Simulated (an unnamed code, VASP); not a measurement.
# InSb: VASP beside the unnamed code

```xyz
4
Lattice="6.1037 0.0000 0.0000 0.0000 6.0473 0.0000 0.0000 0.0000 3.3380" Properties=species:S:1:pos:R:3 pbc="T T T"
In    0.0000    0.0000    0.0730
In    3.0519    3.0237    3.2651
Sb    0.0000    3.0237    0.9188
Sb    3.0519    0.0000    2.4192
```

Alike in both runs: task single point; functional PBEsol; k mesh 8 × 8 × 14; occupations gaussian, width 0.1 eV; no spin polarisation.

|  | VASP | unnamed code |
| --- | --- | --- |
| version | VASP 6.6.1 | unnamed code |
| potentials or method | VASP PAW PBE potentials, release 64 (In_d, Sb) | scalar-relativistic, plane waves, PAW |
| plane-wave cutoff (eV) | 500 | 420 |
| valence electrons in the cell | 36 | 56 |

|  | VASP | unnamed code | unnamed code less VASP |
| --- | --- | --- | --- |
| gap on the k mesh at the Fermi level (eV) | none | none | - |
| pressure (GPa) | -5.5 | -5.5 | +0.01 |
| traceless stress, the component that is largest in VASP (GPa) | 0.61 | 0.60 | -0.008 |
| rms of the force components (eV/Å) | 0.060 | 0.061 | +0.0006 |

VASP's potentials were made for PBE, not for PBEsol. Atom by atom the forces differ by 0.001 eV/Å (rms over components). A gap of «none» marks a metal or a gap that the smearing closes. VASP's potentials hold 36 valence electrons a cell and the unnamed code's 56, so a difference there can come from the potentials and not from the codes.

Neither program's run includes spin-orbit coupling.
